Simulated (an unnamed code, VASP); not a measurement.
Zr in VASP and in the unnamed code

The input INCAR:

```
SYSTEM = Zr
PREC = Accurate ; ENCUT = 520
EDIFF = 1E-6 ; ISMEAR = -1
SIGMA = 0.03 ; LREAL = .FALSE.
LASPH = .TRUE. ; NELM = 100
ALGO = Normal ; ISIF = 2
LWAVE = .FALSE. ; LCHARG = .FALSE.
GGA = PE ; NBANDS = 19
```

The input KPOINTS:

```
regular mesh
0
G
  13 13 7
  0 0 0
```

Contents of POSCAR:

```
Zr
1.0
    3.2319982225      0.0484799733      0.0000000000
   -1.5740142227      2.7747525789      0.0000000000
    0.0000000000      0.0000000000      5.1470000000
Zr
2
Direct
    0.3333333333      0.6666666667      0.2500000000
    0.6666666667      0.3333333333      0.7500000000
```

Input for the unnamed code:

```yaml
crystal:
  lattice:
    - [3.2319982225, 0.0484799733, 0.0]
    - [-1.5740142227, 2.7747525789, 0.0]
    - [0.0, 0.0, 5.147]
  atoms:
    - { symbol: Zr, position: [0.3333333333, 0.6666666667, 0.25] }
    - { symbol: Zr, position: [0.6666666667, 0.3333333333, 0.75] }
kpoints:
  mp_grid: { grid: [13, 13, 7] }
scf:
  occupations: { method: fermi_dirac, width: 0.03 }
hamiltonian:
  xc: pbe
  pseudopotentials: { kind: all_electron, lapw: { basis_error: 0.00025 } }
output:
  forces: true
  stress: true
  eigenvalues: true
```

Change from the starting cell: xy shear strain of +3 %.

Alike in both runs: task single point; functional PBE; k mesh 13 × 13 × 7; occupations fermi-dirac, width 0.03 eV; no spin polarisation.

|  | VASP | unnamed code |
| --- | --- | --- |
| version | VASP 6.6.1 | unnamed code |
| potentials or method | VASP PAW PBE potentials, release 64 (Zr_sv), cutoff 520 eV | all-electron LAPW, scalar-relativistic |

|  | VASP | unnamed code | unnamed code less VASP |
| --- | --- | --- | --- |
| pressure (GPa) | 0.5 | 0.5 | -0.01 |
| traceless stress, the component that is largest in VASP (GPa) | -1.36 | -1.36 | -0.002 |
| rms of the force components (eV/Å) | 0.035 | 0.035 | 0.0000 |

Atom by atom the forces differ by 0.000 eV/Å (rms over components). The unnamed code ran all-electron here, and VASP with PAW potentials.
